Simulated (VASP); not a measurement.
Set up this calculation in VASP 6.6.1, as the native input.

```
Task                   : single point
Functional             : PBE
Potentials or basis    : VASP PAW PBE potentials, release 64 (Co, Si, H)
Cutoff                 : 520 eV
k mesh                 : 3 × 3 × 3
Occupations            : methfessel-paxton, width 0.1 eV
Spin                   : no spin polarisation
Dipole correction      : no
Further INCAR settings : ALGO = Normal; EDIFF = 1e-07; NBANDS = 46
```

The structure of Co4Si8H (a cell with a defect) lies in POSCAR:

```
Co4Si8H
1.0
    5.3602887400      0.0000000000      0.0000000000
    0.0000000000      5.3602887400      0.0000000000
    0.0000000000      0.0000000000      5.3602887400
Co Si H
4 8 1
Direct
   -0.0072867343     -0.0079534895      0.0053181837
   -0.0073565067      0.4925667493      0.4956662092
    0.4927102117     -0.0084545819      0.4957561297
    0.4925988371      0.4917419803     -0.0231996831
    0.2310179656      0.2304804946      0.7444875068
    0.2451505999      0.7401086383      0.2448480042
    0.7414507301      0.2437359373      0.2451181389
    0.7530280915      0.7521141482      0.7450781467
    0.2438969360      0.2441833012      0.2451166465
    0.2323427077      0.7524950979      0.7450182618
    0.7543901450      0.2309526707      0.7446585797
    0.7402224381      0.7405067511      0.2449006133
    0.4920966254      0.4759874185      0.7026503949
```

The input as run:

INCAR

```
  PREC = Accurate
  ENCUT = 520
  EDIFF = 1E-7
  ISMEAR = 1
  SIGMA = 0.1
  LREAL = False
  LASPH = True
  NELM = 100
  ALGO = Normal
  ISIF = 2
  LWAVE = False
  LCHARG = True
  GGA = PE
  LELF = True
  LVHAR = True
  NBANDS = 46
```

KPOINTS

```
Automatic mesh
0
Gamma
  3 3 3
```

Potentials or basis: VASP PAW PBE potentials, release 64 (Co, Si, H).

The run is started by

```console
$ cat potpaw_PBE.64/Co/POTCAR potpaw_PBE.64/Si/POTCAR potpaw_PBE.64/H/POTCAR > POTCAR
$ mpirun -np 1 vasp_std > vasp.out
```

It gave:

```json
{
  "Pressure": "2.9 GPa",
  "Largest force": "0.117 eV/Å",
  "Band gap on the k mesh": "zero (an odd number of electrons rules out a gap without spin polarisation)"
}
```

Caveat: the k points lie up to 0.39 Å⁻¹ apart, too coarse for converged energies and pressures of a metal; the run has no spin polarisation.

Run time: 100 s on 1 thread of AMD EPYC 9R45 96-Core Processor (Zen 5) (shared host), peak memory 0.24 GiB.
